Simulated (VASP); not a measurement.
GaSb: elastic constants with LDA

Crystal: GaSb.

```
Ga Sb
1.0
     0.00000    2.97666    2.97666
     2.97666    0.00000    2.97666
     2.97666    2.97666    0.00000
Ga Sb
1 1
Direct
  0.00000 0.00000 0.00000
  0.75000 0.75000 0.75000
```

* Program: VASP 6.6.1
* Task: elastic constants
* Functional: LDA
* Potentials or basis: VASP PAW LDA potentials, release 64 (Ga_d, Sb)
* Cutoff: 600 eV
* k mesh: 12 × 12 × 12
* Occupations: gaussian, width 0.01 eV
* Spin: no spin polarisation
* Dipole correction: no
* Ions in elastic constants: relaxed
* Further INCAR settings: ALGO = Normal; EDIFF = 1e-08; IBRION = 6; POTIM = 0.015; NSW = 1; ISIF = 3

The elastic constants C11, C12, C44 are 102, 55, 45 GPa and the voigt bulk modulus is 71 GPa. The highest phonon frequency at Γ, LO-TO splitting left out is 242 cm⁻¹.

Phonon frequencies in cm⁻¹ (negative: imaginary):
```tsv
q point	frequencies
(0.000, 0.000, 0.000)	0 0 0 242 242 242
```

Elastic tensor in Voigt notation (GPa, in the Cartesian axes of the cell as first typed):
```
102  55  55   0   0   0
 55 102  55   0   0   0
 55  55 102   0   0   0
  0   0   0  45   0   0
  0   0   0   0  45   0
  0   0   0   0   0  45
```

Clamped-ion elastic tensor (GPa):
```
102  55  55   0   0   0
 55 102  55   0   0   0
 55  55 102   0   0   0
  0   0   0  74   0   0
  0   0   0   0  74   0
  0   0   0   0   0  74
```

Wall time 34 min on 1 thread of Intel(R) Xeon(R) Platinum 8375C CPU @ 2.90GHz (Ice Lake), on a shared host, peak memory 0.75 GiB.

Pressure term: the cell is under a pressure of 3.2 GPa, the mean of the first three numbers on OUTCAR's first "in kB" line. By the convention of its IBRION = 6 tables, VASP leaves the pressure out of the nine constants of the upper-left block (C11, C12, …, C33). The slopes of stress against strain, which give the moduli and decide stability, include it. So 3.2 GPa was added to those nine, and the others, such as C44, are unchanged. That makes C11 102 GPa in place of 99, and the Voigt bulk modulus 71 GPa in place of 67.

Caveat: the cell is under stress, which shifts elastic constants.
